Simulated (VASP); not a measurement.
Bi2Se3, 5 atoms in the cell. The structure is trigonal, space group R-3m (No. 166). Conventional cell: a = 4.143 Å, b = 4.143 Å, c = 28.426 Å, α = 90.00°, β = 90.00°, γ = 120.00°. Bi (site symmetry 3m) has 6 Se at 2.86 to 3.07 Å within 3.8 Å. Se (site symmetry -3m) has 6 Bi at 3.07 Å and 12 Se at 4.14 to 4.24 Å within 4.3 Å. Within 3.8 Å of Se (site symmetry 3m) lie 3 Bi at 2.86 Å and 3 Se at 3.45 Å. 

```yaml
Program: VASP 6.6.1
Task: single point
Functional: PBE
Dispersion: D3(BJ)
Potentials_or_basis: VASP PAW PBE potentials, release 64 (Bi_d, Se)
Cutoff: 520 eV
k_mesh: 6 × 6 × 6
Occupations: gaussian, width 0.02 eV
Spin: no spin polarisation
Dipole_correction: no
Further_INCAR_settings: ALGO = Normal; EDIFF = 1e-06; NBANDS = 32
```

Potentials or basis: VASP PAW PBE potentials, release 64 (Bi_d, Se).

Run with:

```console
$ cat potpaw_PBE.64/Bi_d/POTCAR potpaw_PBE.64/Se/POTCAR > POTCAR
$ mpirun -np 1 vasp_std > vasp.out
```

Hardware: 1 thread of Intel Xeon 8259CL, with other jobs on the host.

Task: How long does it take, and how much memory?

Result: Run time: 25 min on 1 thread of Intel Xeon 8259CL (shared host), peak memory 0.96 GiB. Counts: scf iterations 14, k points 32.
